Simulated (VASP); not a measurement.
# Ca2CrF4 (P2_1/c) in VASP: single point with PBE

Aim: the single point of Ca2CrF4 with PBE.

All numbers are computed with VASP 6.6.1; they aren't measurements. Logs are shortened: lines on timing, memory, paths and dates and some standing lists are left out, and cuts for length are marked.

## (1) The cell of the first run

The structure is monoclinic, space group P2_1/c (No. 14). The conventional cell has a = 3.442 Å, b = 9.818 Å, c = 5.825 Å, α = 90.00°, β = 92.85°, γ = 90.00°. Within 2.7 Å of Cr (site symmetry -1) lie 6 F at 2.05 to 2.49 Å. Ca (site symmetry 1) has 7 F at 2.35 to 2.81 Å and 2 Ca at 3.20 Å within 3.2 Å. Within 2.7 Å of F (site symmetry 1) lie 2 Cr at 2.05 to 2.49 Å and 2 Ca at 2.35 to 2.54 Å. Within 2.7 Å of F (site symmetry 1) lie 1 Cr at 2.05 Å and 4 Ca at 2.37 to 2.50 Å.

## (2) Single point, PBE

The input, INCAR:

```
ALGO = Normal
EDIFF = 1E-7
ENCUT = 520
GGA = PE
ISIF = 2
ISMEAR = -1
LASPH = True
LCHARG = False
LREAL = False
LWAVE = False
NBANDS = 73
NELM = 80
PREC = Accurate
SIGMA = 0.1
```

The input, KPOINTS:

```
k-points
0
Gamma
  8 3 5
```

The input, POSCAR:

```
Ca2CrF4
1.0
    3.4423240000      0.0000000000      0.0000000000
    0.0000000000      9.8180250000      0.0000000000
   -0.2896060000      0.0000000000      5.8173930000
Cr Ca F
2 4 8
Direct
    0.0000000000      0.0000000000      0.0000000000
    0.0000000000      0.5000000000      0.5000000000
    0.5128000000      0.1826000000      0.4272000000
    0.4872000000      0.6826000000      0.0728000000
    0.4872000000      0.8174000000      0.5728000000
    0.5128000000      0.3174000000      0.9272000000
    0.5627000000      0.4507000000      0.2619000000
    0.4373000000      0.9507000000      0.2381000000
    0.4373000000      0.5493000000      0.7381000000
    0.5627000000      0.0493000000      0.7619000000
    0.0061000000      0.1922000000      0.1367000000
    0.9939000000      0.6922000000      0.3633000000
    0.9939000000      0.8078000000      0.8633000000
    0.0061000000      0.3078000000      0.6367000000
```

Potentials or basis: VASP PAW PBE potentials, release 64 (Cr_pv, Ca_sv, F).

Run with:

```sh
$ cat potpaw_PBE.64/Cr_pv/POTCAR potpaw_PBE.64/Ca_sv/POTCAR potpaw_PBE.64/F/POTCAR > POTCAR
$ mpirun -np 1 vasp_std > vasp.out
```

OUTCAR:

```text
EDIFF = 1E-7
   ENCUT = 520
   GGA = PE
   ISIF = 2
   ISMEAR = -1
   LASPH = True
   LREAL = False
   NELM = 80
   PREC = Accurate

 ion  position               nearest neighbor table
   1  0.000  0.000  0.000-  11 2.05  13 2.05   8 2.05  10 2.05  10 2.49   8 2.49
   2  0.000  0.500  0.500-  12 2.05  14 2.05   7 2.05   9 2.05   7 2.49   9 2.49
   3  0.513  0.183  0.427-  10 2.35  11 2.37  14 2.38  11 2.46  14 2.50   8 2.54
   4  0.487  0.683  0.073-   9 2.35  12 2.37  13 2.38  12 2.46  13 2.50   7 2.54
   5  0.487  0.817  0.573-   8 2.35  13 2.37  12 2.38  13 2.46  12 2.50  10 2.54
   6  0.513  0.317  0.927-   7 2.35  14 2.37  11 2.38  14 2.46  11 2.50   9 2.54
   7  0.563  0.451  0.262-   2 2.05   6 2.35   2 2.49   4 2.54
   8  0.437  0.951  0.238-   1 2.05   5 2.35   1 2.49   3 2.54
   9  0.437  0.549  0.738-   2 2.05   4 2.35   2 2.49   6 2.54
  10  0.563  0.049  0.762-   1 2.05   3 2.35   1 2.49   5 2.54
  11  0.006  0.192  0.137-   1 2.05   3 2.37   6 2.38   3 2.46   6 2.50
  12  0.994  0.692  0.363-   2 2.05   4 2.37   5 2.38   4 2.46   5 2.50
  13  0.994  0.808  0.863-   1 2.05   5 2.37   4 2.38   5 2.46   4 2.50
  14  0.006  0.308  0.637-   2 2.05   6 2.37   3 2.38   6 2.46   3 2.50

  LATTYP: Found a simple monoclinic cell.
 ALAT       =     3.4423240000
 B/A-ratio  =     2.8521501753
 C/A-ratio  =     1.6920537506
 COS(beta)  =    -0.0497212062

  Lattice vectors:

 A1 = (   3.4423240000,   0.0000000000,   0.0000000000)
 A2 = (   0.0000000000,   9.8180250000,   0.0000000000)
 A3 = (  -0.2896060000,   0.0000000000,   5.8173930000)

Analysis of symmetry for initial positions (statically):
=====================================================================
 Subroutine PRICEL returns:
 Original cell was already a primitive cell.

 Routine SETGRP: Setting up the symmetry group for a
 simple monoclinic supercell.

 Subroutine GETGRP returns: Found  4 space group operations
 (whereof  2 operations were pure point group operations)
 out of a pool of  4 trial point group operations.

The static configuration has the point symmetry S_2 .
 The point group associated with its full space group is C_2h.

Analysis of symmetry for dynamics (positions and initial velocities):
=====================================================================
 Subroutine PRICEL returns:
 Original cell was already a primitive cell.

 Routine SETGRP: Setting up the symmetry group for a
 simple monoclinic supercell.

 Subroutine GETGRP returns: Found  4 space group operations
 (whereof  2 operations were pure point group operations)
 out of a pool of  4 trial point group operations.

The dynamic configuration has the point symmetry S_2 .
 The point group associated with its full space group is C_2h.

 Subroutine INISYM returns: Found  4 space group operations
 (whereof  2 operations are pure point group operations),
 and found     1 'primitive' translations

----------------------------------------------------------------------------------------

                                     Primitive cell

  volume of cell :     196.6094

  direct lattice vectors                    reciprocal lattice vectors
     3.442324000  0.000000000  0.000000000     0.290501417  0.000000000  0.014461968
     0.000000000  9.818025000  0.000000000     0.000000000  0.101853479  0.000000000
    -0.289606000  0.000000000  5.817393000     0.000000000  0.000000000  0.171898306

  length of vectors
     3.442324000  9.818025000  5.824597235     0.290861173  0.101853479  0.171898306

  position of ions in fractional coordinates (direct lattice)
     0.000000000  0.000000000  0.000000000
     1.000000000  0.500000000  0.500000000
     0.512800000  0.182600000  0.427200000
     0.487200000  0.682600000  0.072800000
     0.487200000  0.817400000  0.572800000
     0.512800000  0.317400000  0.927200000
     0.562700000  0.450700000  0.261900000
     0.437300000  0.950700000  0.238100000
     0.437300000  0.549300000  0.738100000
     0.562700000  0.049300000  0.761900000
     0.006100000  0.192200000  0.136700000
     0.993900000  0.692200000  0.363300000
     0.993900000  0.807800000  0.863300000
     0.006100000  0.307800000  0.636700000

  ion indices of the primitive-cell ions
   primitive index   ion index
                 1           1
                 2           2
                 3           3
                 4           4
                 5           5
                 6           6
                 7           7
                 8           8
                 9           9
                10          10
                11          11
                12          12
                13          13
                14          14

----------------------------------------------------------------------------------------

 KPOINTS: k-points

Automatic generation of k-mesh.
 Grid dimensions read from file:
 generate k-points for:    8    3    5

 Generating k-lattice:

  Cartesian coordinates                     Fractional coordinates (reciprocal lattice)
     0.036312677  0.000000000  0.001807746     0.125000000  0.000000000 -0.000000000
     0.000000000  0.033951160  0.000000000     0.000000000  0.333333333  0.000000000
     0.000000000  0.000000000  0.034379661     0.000000000  0.000000000  0.200000000

  Length of vectors
     0.036357647  0.033951160  0.034379661

  Shift w.r.t. Gamma in fractional coordinates (k-lattice)
     0.000000000  0.000000000  0.000000000

 Subroutine IBZKPT returns following result:
 ===========================================

 Found     42 irreducible k-points:

 Following reciprocal coordinates:
            Coordinates               Weight
  0.000000  0.000000  0.000000      1.000000
  0.125000  0.000000 -0.000000      2.000000
  0.250000  0.000000 -0.000000      2.000000
  0.375000  0.000000 -0.000000      2.000000
  0.500000  0.000000 -0.000000      1.000000
  0.000000  0.333333  0.000000      2.000000
[... 16 lines left out ...]
  0.500000  0.333333  0.200000      4.000000
 -0.375000  0.333333  0.200000      4.000000
 [... further k-points ...]
   k-points           NKPTS =     42   k-points in BZ     NKDIM =     42   number of bands    NBANDS=     73
   number of dos      NEDOS =    301   number of ions     NIONS =     14
   total plane-waves  NPLWV = 107520
   dimension x,y,z NGX =    28 NGY =   80 NGZ =   48
   dimension x,y,z NGXF=    56 NGYF=  160 NGZF=   96
   ions per type =               2   4   8
   NGX,Y,Z   is equivalent  to a cutoff of  13.52, 13.55, 13.70 a.u.
   NGXF,Y,Z  is equivalent  to a cutoff of  27.05, 27.09, 27.40 a.u.
 SYSTEM =  unknown system
   PREC   = accura    normal or accurate (medium, high low for compatibility)
   ISTART =      0    job   : 0-new  1-cont  2-samecut
   ICHARG =      2    charge: 1-file 2-atom 10-const
   ISPIN  =      1    spin polarized calculation?
   LNONCOLLINEAR =      F non collinear calculations
   LSORBIT =      F    spin-orbit coupling
   LASPH  =      T    aspherical Exc in radial PAW
   ENCUT  =  520.0 eV  38.22 Ry    6.18 a.u.   6.40 18.26 10.83*2*pi/ulx,y,z
   NELM   =     80;   NELMIN=  2; NELMDL= -5     # of ELM steps
   EDIFF  = 0.1E-06   stopping-criterion for ELM
   LREAL  =      F    real-space projection
   EDIFFG = 0.1E-05   stopping-criterion for IOM
   NSW    =      0    number of steps for IOM
   IBRION =     -1    ionic relax: 0-MD 1-quasi-New 2-CG
   NFREE  =      0    steps in history (QN), initial steepest desc. (CG)
   ISIF   =      2    stress and relaxation
   ISYM   =      2    0-nonsym 1-usesym 2-fastsym
   POTIM  = 0.5000    time-step for ionic-motion
   TEBEG  =    0.0;   TEEND  =   0.0 temperature during run
   PSTRESS=    0.0 pullay stress
   NELECT =     120.0000    total number of electrons
   NUPDOWN=      -1.0000    fix difference up-down
   EMIN   =  10.00;   EMAX   =-10.00  energy-range for DOS
   EFERMI =   0.00;   METHOD = LEGACY
   ISMEAR =    -1;   SIGMA  =   0.10  broadening in eV -4-tet -1-fermi 0-gaus
   EFERMI_NEDOS =   21; number of points for ismear=-14 and -15
   IALGO  =     38    algorithm
   IMIX   =      4    mixing-type and parameters
     AMIX     =   0.40;   BMIX     =  1.00
     AMIX_MAG =   1.60;   BMIX_MAG =  1.00
  volume/ion in A,a.u.               =      14.04        94.77
  Fermi-wavevector in a.u.,A,eV,Ry     =   1.388675  2.624214 26.237707  1.928417
  Thomas-Fermi vector in A             =   2.512778
   LORBIT       =      0    0 simple, 1 ext, 2 COOP (PROOUT), +10 PAW based schemes
   GGA     = PE    functional components
   LHFCALC =     F    Hartree Fock is set to
   AEXX    =    0.0000 exact exchange contribution
   IVDW    =     0    specifies the selected vdW correction
   LEPSILON=     F    determine dielectric tensor
   LRPA    =     F    only Hartree local field effects (RPA)
 non-spin polarized calculation
  energy-cutoff  :      520.00
  volume of cell :      196.61
 maximum number of plane-waves:      5326
 NGX is ok and might be reduce to    28
   NGX = 13   NGY = 37   NGZ = 21

 number of electron     120.0000003 magnetization

 Free energy of the ion-electron system (eV)
  ---------------------------------------------------
  ext. energy  EPLUGINS =         0.00000000
  ---------------------------------------------------
  free energy    TOTEN  =       -70.37116190 eV

  energy without entropy =      -69.77619821  energy(sigma->0) =      -70.07368006

 E-fermi :   6.3988     XC(G=0): -10.1546

 val. band max:        6.3979177708   @ k =   0.0000   0.3333   0.2000
 cond. band min:       6.4014985240   @ k =   0.3750   0.0000   0.4000
 fundamental gap:      0.0035807532
 Fermi energy:         6.3987622917

 k-point     1 :       0.0000    0.0000    0.0000
  band No.  band energies     occupation
      1     -36.7523      2.00000
      2     -36.7495      2.00000
      3     -36.6906      2.00000
      4     -36.6861      2.00000
      5     -36.6849      2.00000
      6     -36.6744      2.00000
[... 64 lines left out ...]
     71       8.1061      0.00000
     72       8.1972      0.00000

 k-point     2 :       0.1250    0.0000   -0.0000
  band No.  band energies     occupation
      1     -36.7481      2.00000
      2     -36.7443      2.00000
      3     -36.6909      2.00000
      4     -36.6863      2.00000
      5     -36.6821      2.00000
      6     -36.6727      2.00000
[... 64 lines left out ...]
     71       8.1799      0.00000
     72       8.2575      0.00000

 k-point     3 :       0.2500    0.0000   -0.0000
  band No.  band energies     occupation
      1     -36.7386      2.00000
      2     -36.7316      2.00000
      3     -36.6935      2.00000
      4     -36.6892      2.00000
      5     -36.6729      2.00000
      6     -36.6662      2.00000
[... 1564 lines left out ...]
     71       8.2228      0.00000
     72       8.2814      0.00000

 k-point    24 :      -0.3750    0.3333    0.2000
  band No.  band energies     occupation
      1     -36.7211      2.00000
      2     -36.7165      2.00000
      3     -36.6960      2.00000
      4     -36.6937      2.00000
      5     -36.6682      2.00000
      6     -36.6648      2.00000
[... 64 lines left out ...]
     71       8.2141      0.00000
     72       8.3591      0.00000

 [... further k-points ...]

 [bands above 72 left out]

------------------------ aborting loop because EDIFF is reached ----------------------------------------

  FORCE on cell =-STRESS in cart. coord.  units (eV):
  Direction    XX          YY          ZZ          XY          YZ          ZX
  --------------------------------------------------------------------------------------
  -------------------------------------------------------------------------------------
  Total        5.2754317     -0.3762076      8.7120909      0.0000000      0.0000000      0.5368701
  in kB       42.9896889     -3.0657297     70.9951530      0.0000000      0.0000000      4.3749742
  external PRESSURE =      36.9730374 kB  Pullay stress =       0.0000000 kB

 VOLUME and BASIS-vectors are now :
 -----------------------------------------------------------------------------
  energy-cutoff  :      520.00
  volume of cell :      196.61
      direct lattice vectors                 reciprocal lattice vectors
     3.442324000  0.000000000  0.000000000     0.290501417  0.000000000  0.014461968
     0.000000000  9.818025000  0.000000000     0.000000000  0.101853479  0.000000000
    -0.289606000  0.000000000  5.817393000     0.000000000  0.000000000  0.171898306

 POSITION                                       TOTAL-FORCE (eV/Angst)
 -----------------------------------------------------------------------------------
      0.00000      0.00000      0.00000         0.000000      0.000000      0.000000
     -0.14480      4.90901      2.90870         0.000000      0.000000      0.000000
      1.64150      1.79277      2.48519         0.036524     -0.815584     -0.095352
      1.65602      6.70178      0.42351        -0.036524     -0.815584      0.095352
      1.51121      8.02525      3.33220        -0.036524      0.815584      0.095352
      1.49670      3.11624      5.39389         0.036524      0.815584     -0.095352
      1.86115      4.42498      1.52358        -0.188368     -0.509614     -0.571690
      1.43637      9.33400      1.38512         0.188368     -0.509614      0.571690
      1.29157      5.39304      4.29382         0.188368      0.509614      0.571690
      1.71634      0.48403      4.43227        -0.188368      0.509614     -0.571690
     -0.01859      1.88702      0.79524        -0.065563      1.091101      0.323081
      3.31611      6.79604      2.11346         0.065563      1.091101     -0.323081
      3.17131      7.93100      5.02216         0.065563     -1.091101     -0.323081
     -0.16339      3.02199      3.70393        -0.065563     -1.091101      0.323081
 -----------------------------------------------------------------------------------
    total drift:                                0.000000      0.000000      0.000000

  FREE ENERGIE OF THE ION-ELECTRON SYSTEM (eV)
  ---------------------------------------------------
  free  energy   TOTEN  =       -70.3711619023 eV

  energy  without entropy=      -69.7761982105  energy(sigma->0) =      -70.07368006
```

Wall time 24 min (1 thread of Intel Xeon Platinum 8488C (Sapphire Rapids), shared host); peak memory 0.62 GiB.

Results:

```
Free energy            : -70.3712 eV
Pressure               : 3.7 GPa
Largest force          : 1.140 eV/Å
Band gap on the k mesh : zero (bands 60 and 61 overlap by 0.22 eV)
```

Forces in eV/Å, atoms in the order of the input:
```
Cr   0.000  0.000  0.000
Cr   0.000  0.000  0.000
Ca   0.037 -0.816 -0.095
Ca  -0.037 -0.816  0.095
Ca  -0.037  0.816  0.095
Ca   0.037  0.816 -0.095
F   -0.188 -0.510 -0.572
F    0.188 -0.510  0.572
F    0.188  0.510  0.572
F   -0.188  0.510 -0.572
F   -0.066  1.091  0.323
F    0.066  1.091 -0.323
F    0.066 -1.091 -0.323
F   -0.066 -1.091  0.323
```

Caveat: the stress differs along the axes, from -0 to 7 GPa; the run has no spin polarisation; semilocal functionals often make such compounds metallic where correlation or magnetic order opens a gap, which also shifts bond lengths; forces of over 1 eV/Å act on the atoms, so gaps and moduli don't describe the material at rest. With open d or f shells a metallic result of PBE can be an artefact of self-interaction; +U or a hybrid may open a gap.
